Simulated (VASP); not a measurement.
A run of VASP 6.6.1:

The input INCAR:

```
SYSTEM = Mg
ALGO = Normal
EDIFF = 1E-6
ENCUT = 600
GGA = PE
GGA_COMPAT = .FALSE.
ISIF = 2
ISMEAR = -1
LASPH = .TRUE.
LCHARG = .FALSE.
LREAL = .FALSE.
LWAVE = .FALSE.
NBANDS = 7
NELM = 120
PREC = Accurate
SIGMA = 0.05
```

Contents of KPOINTS:

```
k-points
0
G
  13 13 13
  0 0 0
```

POSCAR

```
Mg
1.0
   -1.7918605652      1.7918605652      1.7918605652
    1.7918605652     -1.7918605652      1.7918605652
    1.7918605652      1.7918605652     -1.7918605652
Mg
1
Direct
    0.0000000000      0.0000000000      0.0000000000
```

Potentials or basis: VASP PAW PBE potentials, release 64 (Mg).

Launch:

```console
$ cat potpaw_PBE.64/Mg/POTCAR > POTCAR
$ mpirun -np 1 vasp_std > vasp.out
```

Hardware: 1 thread of Intel Xeon 8259CL (shared host).

Q: Estimate the wall time of this run.

A: It took 24 s on 1 thread of Intel Xeon 8259CL (shared host), peak memory 0.16 GiB. Counts: scf iterations 9, k points 84.
